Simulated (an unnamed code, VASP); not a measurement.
# AgPbCl4: VASP beside the unnamed code

INCAR

```
SYSTEM = AgPbCl4
  PREC = Accurate
  ENCUT = 600
  EDIFF = 1E-6
  ISMEAR = 0
  SIGMA = 0.1
  LREAL = .FALSE.
  LASPH = .TRUE.
  NELM = 100
  ALGO = Normal
  ISIF = 3
  LWAVE = .FALSE.
  LCHARG = .FALSE.
  GGA = PE
  IBRION = 2
  NSW = 90
  EDIFFG = -0.04
```

Contents of KPOINTS:

```
regular mesh
0
G
  4 4 4
  0 0 0
```

POSCAR

```
AgPbCl4
1.0
    4.5839469300      0.0000000000      0.0000000000
    0.0000000000      4.5839469300      0.0000000000
    0.0000000000      0.0000000000      6.4826799200
Ag Pb Cl
1 1 4
Direct
    0.0000000000      0.0000000000      0.0000000000
    0.5000000000      0.5000000000      0.5000000000
    0.5000000000      0.0000000000      0.2500000000
    0.0000000000      0.5000000000      0.7500000000
    0.5000000000      0.0000000000      0.7500000000
    0.0000000000      0.5000000000      0.2500000000
```

Input for the unnamed code:

```yaml
crystal:
  lattice:
    - [4.58394693, 0.0, 0.0]
    - [0.0, 4.58394693, 0.0]
    - [0.0, 0.0, 6.48267992]
  atoms:
    - { symbol: Ag, position: [0.0, 0.0, 0.0] }
    - { symbol: Pb, position: [0.5, 0.5, 0.5] }
    - { symbol: Cl, position: [0.5, 0.0, 0.25] }
    - { symbol: Cl, position: [0.0, 0.5, 0.75] }
    - { symbol: Cl, position: [0.5, 0.0, 0.75] }
    - { symbol: Cl, position: [0.0, 0.5, 0.25] }
basis:
  ecutwfc: 420
kpoints:
  mp_grid: { grid: [4, 4, 4] }
hamiltonian:
  xc: pbe
scf:
  occupations: { method: gaussian, width: 0.1 }
  lower_state_search: "off"
output:
  forces: true
  stress: true
  eigenvalues: true
relax:
  adjacent_minimum: "off"
  f_tol: 0.04
  max_steps: 70
  cell: { stress_tol: 0.4 }
```

Alike in both runs: task relaxation of cell and atoms; functional PBE; k mesh 4 × 4 × 4; occupations gaussian, width 0.1 eV; no spin polarisation.

|  | VASP | unnamed code |
| --- | --- | --- |
| version | VASP 6.6.1 | unnamed code |
| potentials or method | VASP PAW PBE potentials, release 64 (Ag, Pb_d, Cl), cutoff 600 eV | scalar-relativistic, plane waves, PAW |
| valence electrons in the cell | 53 | 61 |

```csv
,VASP,unnamed code,unnamed code less VASP
"gap on the k mesh at the Fermi level, each at its own relaxed structure (eV)",none,none,-
relaxed volume (Å³/atom),26.28,26.22,-0.062
relaxed length of the cell vector where the two differ most in proportion (Å),6.905,6.871,-0.0335
```

A gap of «none» marks a metal or a gap that the smearing closes. VASP's potentials hold 53 valence electrons a cell and the unnamed code's 61, so a difference there can come from the potentials and not from the codes.

Spin-orbit coupling is off throughout. Noted on VASP's run: the volume moved by over 15 %.

Time and hardware:

- unnamed code: 25 s of wall time on 1 thread of an AMD EPYC 7R43 (Zen 3), started by `dft run input.yaml --threads 1 --pin off --max-ram 2048MiB --backend cpu --events-out ev --progress --plain --runs-dir out`.

Each run was timed once on a shared host, so it is rough. The unnamed code's time covers its whole relaxation, of 4 steps. The unnamed code was a development build.
